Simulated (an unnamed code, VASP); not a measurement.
One calculation of MnS, two programs

File INCAR:

```
SYSTEM = MnS
PREC = Accurate
ENCUT = 520
EDIFF = 1E-6
ISMEAR = -1
SIGMA = 0.03
LREAL = .FALSE.
LASPH = .TRUE.
NELM = 150
ALGO = Normal
ISIF = 2
LWAVE = .FALSE.
LCHARG = .FALSE.
ISPIN = 2
MAGMOM = 4 0
LORBIT = 11
LMAXMIX = 4
GGA = PS
NBANDS = 20
```

File KPOINTS:

```
Automatic mesh
0
G
  14 14 14
  0 0 0
```

File POSCAR:

```
MnS
1.0
    0.0000000000      2.6122500000      2.6122500000
    2.6122500000      0.0000000000      2.6122500000
    2.6122500000      2.6122500000      0.0000000000
Mn S
1 1
Direct
    0.0000000000      0.0000000000      0.0000000000
    0.5000000000      0.5000000000      0.5000000000
```

Input for the unnamed code:

```yaml
crystal:
  lattice:
    - [0.0, 2.61225, 2.61225]
    - [2.61225, 0.0, 2.61225]
    - [2.61225, 2.61225, 0.0]
  atoms:
    - { symbol: Mn, position: [0.0, 0.0, 0.0], spin: 4.0 }
    - { symbol: S, position: [0.5, 0.5, 0.5] }
magnetization:
  spin_polarized: true
kpoints:
  mp_grid: { grid: [14, 14, 14] }
  band_path:
    path:
      - [0.0, 0.0, 0.0]
      - [0.5, 0.0, 0.5]
      - [0.625, 0.25, 0.625]
      - [0.375, 0.375, 0.75]
      - [0.0, 0.0, 0.0]
      - [0.5, 0.5, 0.5]
      - [0.5, 0.25, 0.75]
      - [0.5, 0.0, 0.5]
    npoints: 5
scf:
  occupations: { method: fermi_dirac, width: 0.03 }
hamiltonian:
  xc: pbesol
  pseudopotentials: { kind: all_electron, lapw: { basis_error: 0.00025 } }
output:
  forces: true
  stress: true
  eigenvalues: true
```

Alike in both runs: task single point; functional PBEsol; k mesh 14 × 14 × 14; occupations fermi-dirac, width 0.03 eV; collinear spin.

|  | VASP | unnamed code |
| --- | --- | --- |
| version | VASP 6.6.1 | unnamed code |
| potentials or method | VASP PAW PBE potentials, release 64 (Mn_pv, S), cutoff 520 eV | all-electron LAPW, scalar-relativistic |

The unnamed code gave:

```
pressure (GPa)                                                : -7.9
net moment per atom (μB)                                      : 2.34
size of the moment on the site where the two differ most (μB) : 4.41
```

**Question.** Which values does VASP return?

**Answer.** Pressure (GPa): -7.8; net moment per atom (μB): 2.34; size of the moment on the site where the two differ most (μB): 4.23.

VASP's potentials were made for PBE, not for PBEsol. Site moments also hang on the region over which each program counts them. The unnamed code ran all-electron here, and VASP with PAW potentials.
